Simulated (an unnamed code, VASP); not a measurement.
SiAu3: VASP beside the unnamed code

```
CELL_PARAMETERS angstrom
-0.10106 3.27163 3.26136
3.25323 -0.06709 3.22739
3.28733 3.27175 -0.10119
ATOMIC_POSITIONS crystal
Si 0.99544 0.00034 0.00045
Au 0.25067 0.24049 0.25368
Au 0.75359 0.75402 0.75205
Au 0.50020 0.50285 0.49622
```

Alike in both runs: task single point; functional PBE; dispersion D4; k mesh 5 × 5 × 5; occupations fermi-dirac, width 0.05 eV; no spin polarisation.

```csv
,VASP,unnamed code
version,VASP 6.6.1,unnamed code
potentials or method,"VASP PAW PBE potentials, release 64 (Si, Au)","plane waves, PAW"
plane-wave cutoff (eV),520,420
valence electrons in the cell,37,61
```

```csv
,VASP,unnamed code,unnamed code less VASP
rms of the force components (eV/Å),0.106,0.107,+0.0015
```

Atom by atom the forces differ by 0.002 eV/Å (rms over components). VASP's potentials hold 37 valence electrons a cell and the unnamed code's 61, so a difference there can come from the potentials and not from the codes.

Spin-orbit coupling is off throughout.
